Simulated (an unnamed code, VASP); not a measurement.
## MgSe: VASP beside the unnamed code

File INCAR:

```
PREC = Accurate ; ENCUT = 520
EDIFF = 1E-7 ; ISMEAR = -1
SIGMA = 0.02 ; LREAL = False
LASPH = True ; NELM = 100
ALGO = Normal ; ISIF = 2
LWAVE = False ; LCHARG = False
GGA = PE ; NBANDS = 16
```

File KPOINTS:

```
Automatic mesh
0
Gamma
  6 6 6
```

POSCAR

```
MgSe
1.0
    4.4160070514      0.0000000000      0.0000000000
   -2.2080035257      3.8243742898      0.0000000000
    0.0000000000      0.0000000000      5.5983709520
Mg Se
2 2
Direct
    0.3333333333      0.6666666667      0.2500000000
    0.6666666667      0.3333333333      0.7500000000
    0.6666666667      0.3333333333      0.2500000000
    0.3333333333      0.6666666667      0.7500000000
```

Input for the unnamed code:

```yaml
crystal:
  lattice:
    - [4.4160070514, 0.0, 0.0]
    - [-2.2080035257, 3.8243742898, 0.0]
    - [0.0, 0.0, 5.598370952]
  atoms:
    - { symbol: Mg, position: [0.3333333333, 0.6666666667, 0.25] }
    - { symbol: Mg, position: [0.6666666667, 0.3333333333, 0.75] }
    - { symbol: Se, position: [0.6666666667, 0.3333333333, 0.25] }
    - { symbol: Se, position: [0.3333333333, 0.6666666667, 0.75] }
kpoints:
  mp_grid: { grid: [6, 6, 6] }
  band_path:
    path:
      - [0.0, 0.0, 0.0]
      - [0.5, 0.0, 0.0]
      - [0.3333333333, 0.3333333333, 0.0]
      - [0.0, 0.0, 0.5]
      - [0.5, 0.0, 0.5]
      - [0.3333333333, 0.3333333333, 0.5]
    npoints: 1
hamiltonian:
  xc: pbe
scf:
  occupations: { method: fermi_dirac, width: 0.02 }
  n_extra_bands: 5
output:
  forces: true
  stress: true
  eigenvalues: true
```

Change from the starting cell: biaxial_xy strain -1.9%.

Alike in both runs: task single point; functional PBE; k mesh 6 × 6 × 6; occupations fermi-dirac, width 0.02 eV; no spin polarisation.

|  | VASP | unnamed code |
| --- | --- | --- |
| version | VASP 6.6.1 | unnamed code |
| potentials or method | VASP PAW PBE potentials, release 64 (Mg, Se) | plane waves, PAW |
| plane-wave cutoff (eV) | 520 | 420 |
| valence electrons in the cell | 16 | 52 |

|  | VASP | unnamed code | unnamed code less VASP |
| --- | --- | --- | --- |
| gap on the k mesh at the Fermi level (eV) | 2.08 | 2.10 | +0.021 |
| pressure (GPa) | 3.5 | 3.5 | +0.05 |
| traceless stress, the component that is largest in VASP (GPa) | -1.23 | -1.22 | +0.009 |

The functional is the same, so the differences come from potentials, cutoffs and numerics. VASP's potentials hold 16 valence electrons a cell and the unnamed code's 52, so a difference there can come from the potentials and not from the codes.
